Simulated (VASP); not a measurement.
A run of VASP 6.6.1 is set up as follows.

INCAR

```
SYSTEM = TiPdSe2
  ALGO = Normal
  EDIFF = 1E-6
  ENCUT = 500
  GGA = PE
  GGA_COMPAT = .FALSE.
  ISIF = 2
  ISMEAR = 0
  ISPIN = 2
  LASPH = .TRUE.
  LCHARG = .TRUE.
  LELF = .TRUE.
  LMAXMIX = 4
  LORBIT = 11
  LREAL = .FALSE.
  LVHAR = .TRUE.
  LWAVE = .FALSE.
  MAGMOM = 1 0 0 0
  NBANDS = 29
  NELM = 200
  PREC = Accurate
  SIGMA = 0.15
```

Contents of KPOINTS:

```
k-points
0
G
  4 4 2
  0 0 0
```

File POSCAR:

```
TiPdSe2
1.0
    3.6995372472     -0.0000000029      0.0000000000
   -1.8497686211      3.2038932397      0.0000000000
    0.0000000000      0.0000000000      6.2292994762
Ti Pd Se
1 1 2
Direct
    0.0000000000      0.0000000000      0.5000000000
    0.0000000000      0.0000000000      0.0000000000
    0.6666666667      0.3333333333      0.7405755025
    0.3333333333      0.6666666667      0.2594244975
```

Potentials or basis: VASP PAW PBE potentials, release 64 (Ti_sv, Pd, Se).

The run is started by

```bash
$ cat potpaw_PBE.64/Ti_sv/POTCAR potpaw_PBE.64/Pd/POTCAR potpaw_PBE.64/Se/POTCAR > POTCAR
$ mpirun -np 1 vasp_std > vasp.out
```

Problem. Estimate the pressure.

Solution. -0.1 GPa.

Problem. Estimate the largest force.

Solution. 0.014 eV/Å.

Problem. Predict the band gap on the k mesh.

Solution. 0.10 eV (least direct gap 0.14 eV).

Problem. Estimate the net moment.

Solution. 0.01 μB per cell.

Forces in eV/Å, atoms in the order of the input:
```
Ti   0.000  0.000  0.000
Pd   0.000  0.000  0.000
Se   0.000  0.000 -0.014
Se   0.000  0.000  0.014
```

Caveat: the k points lie up to 0.50 Å⁻¹ apart. A k mesh can miss the band edges.

The PBE single point behind this (4 atoms in its input) needed 43 s (wall time) on one MPI rank of Intel Xeon 8481C. The host was shared, so the time is rough.
